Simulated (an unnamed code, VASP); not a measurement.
PtS2 in VASP and in the unnamed code

```
S Pt
1.0
     3.51311    0.00000    0.00000
    -1.75656    3.04244    0.00000
     0.00000    0.00000   28.72000
S Pt
2 1
Direct
  0.33333 0.66667 0.24435
  0.66667 0.33333 0.32877
  0.00000 0.00000 0.28656
```

Alike in both runs: functional LDA; k mesh 12 × 12 × 1; occupations gaussian, width 0.03 eV; no spin polarisation.

The unnamed code relaxed the structure, and its values are those at the end. VASP's run is a single point on that final structure, the one shown.

|  | VASP | unnamed code |
| --- | --- | --- |
| version | VASP 6.6.1 | unnamed code |
| potentials or method | VASP PAW LDA potentials, release 64 (S, Pt), cutoff 400 eV | scalar-relativistic, plane waves, PAW |
| valence electrons in the cell | 22 | 30 |

|  | VASP | unnamed code | unnamed code less VASP |
| --- | --- | --- | --- |
| gap on the k mesh at the Fermi level (eV) | 1.77 | 1.77 | -0.006 |
| least direct gap on the mesh (eV) | 1.94 | 1.93 | -0.007 |

LDA's correlation is that of Perdew and Zunger in VASP and of Perdew and Wang (1992) in the unnamed code. VASP's potentials hold 22 valence electrons a cell and the unnamed code's 30, so a difference there can come from the potentials and not from the codes. The unnamed code's warnings: slab cell height set, structure snapped to symmetry, xc potential rough in thin density.

Spin-orbit coupling is off throughout.

Run times:

- unnamed code: 19 s of wall time on 2 threads of an Intel Xeon 6975P-C (Granite Rapids), started by `dft run input.yaml --threads 2 --pin off --max-ram 5120MiB --backend cpu --events-out ev --progress --plain --runs-dir out`.

Each time is that of a single run on a host shared with other jobs, which can slow it. The unnamed code's time covers its whole relaxation, of 5 steps. The unnamed code was a development build.
